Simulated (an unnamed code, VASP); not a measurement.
**SiC16 in VASP and in the unnamed code**

```
C Si
1.0
     4.92987    0.00000    0.00000
     0.00000    4.42243    0.00000
     0.00000    0.00000   22.69373
C Si
16 1
Cartesian
  1.2325 1.8376 4.0000
  3.6974 1.8376 4.0000
  0.0000 2.2977 4.5428
  2.4649 2.2977 4.5428
  0.0000 3.2161 5.6300
  2.4649 3.2161 5.6300
  1.2325 3.6762 6.1728
  3.6974 3.6762 6.1728
  1.2325 0.1955 7.2591
  3.6974 0.1955 7.2591
  0.0000 0.6637 7.7748
  2.4649 0.6637 7.7748
  0.0000 1.6716 8.8518
  2.4649 1.6716 8.8518
  1.2325 2.1069 9.2937
  3.6974 2.1069 9.2937
  1.2325 2.8440 12.3937
```

Alike in both runs: task single point; functional PBE; dispersion D3(BJ); k mesh 6 × 6 × 1; occupations gaussian, width 0.05 eV; collinear spin.

|  | VASP | unnamed code |
| --- | --- | --- |
| version | VASP 6.6.1 | unnamed code |
| potentials or method | VASP PAW PBE potentials, release 64 (C, Si) | scalar-relativistic, plane waves, PAW |
| plane-wave cutoff (eV) | 640 | 420 |
| valence electrons in the cell | 68 | 68 |

The unnamed code gave:

- gap on the k mesh at the Fermi level (eV): none
- rms of the force components (eV/Å): 1.041
- net moment per atom (μB): 0.10
- size of the moment on the site where the two differ most (μB): 0.44

Q: What did VASP give for the same quantities?

A: gap on the k mesh at the Fermi level (eV): none; rms of the force components (eV/Å): 0.946; net moment per atom (μB): 0.01; size of the moment on the site where the two differ most (μB): 0.00.

Site moments also hang on the region over which each program counts them. Atom by atom the forces differ by 0.131 eV/Å (rms over components). A gap of «none» marks a metal or a gap that the smearing closes.

How long it took:

- unnamed code: 122 s of wall time on 2 threads of an Arm Neoverse V1, started by `dft run input.yaml --threads 2 --pin off --max-ram 6144MiB --backend cpu --events-out ev --progress --plain --runs-dir out`.

Each time is that of a single run on a host shared with other jobs, which can slow it. A run may also have computed things that aren't shown. The unnamed code was a development build.
